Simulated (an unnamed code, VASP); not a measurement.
**One calculation of ZrO2, two programs**

```
Zr O
1.0
    -0.20481    2.49957    2.49957
     2.49957   -0.20481    2.49957
     2.49957    2.49957   -0.20481
Zr O
1 2
Direct
  0.00000 0.00000 0.00000
  0.25628 0.25628 0.25628
  0.74372 0.74372 0.74372
```

Alike in both runs: functional PBEsol; k mesh 8 × 8 × 8; occupations gaussian, width 0.05 eV; no spin polarisation.

The unnamed code relaxed the structure, and its values are those at the end. VASP's run is a single point on that final structure, the one shown.

|  | VASP | unnamed code |
| --- | --- | --- |
| version | VASP 6.6.1 | unnamed code |
| potentials or method | VASP PAW PBE potentials, release 64 (Zr_sv, O), cutoff 600 eV | scalar-relativistic, plane waves, PAW |
| valence electrons in the cell | 24 | 24 |

|  | VASP | unnamed code | unnamed code less VASP |
| --- | --- | --- | --- |
| gap on the k mesh at the Fermi level (eV) | 3.20 | 3.20 | +0.005 |
| least direct gap on the mesh (eV) | 3.58 | 3.58 | +0.003 |
| pressure (GPa) | -15.1 | -15.2 | -0.18 |
| rms of the force components (eV/Å) | 0.010 | 0.001 | -0.0095 |

VASP's potentials were made for PBE, not for PBEsol. The functional is the same, so the differences come from potentials, cutoffs and numerics. The unnamed code's warnings: stress scf threshold loose.

Run times:

- unnamed code: 20 s of wall time on 1 thread of an Arm Neoverse N1, started by `dft run input.yaml --threads 1 --pin off --max-ram 2048MiB --backend cpu --events-out ev --progress --plain --runs-dir out`.

Each run was timed once on a host shared with other jobs, which can slow it. The unnamed code's time covers its whole relaxation, of 4 steps. The unnamed code was a development build.
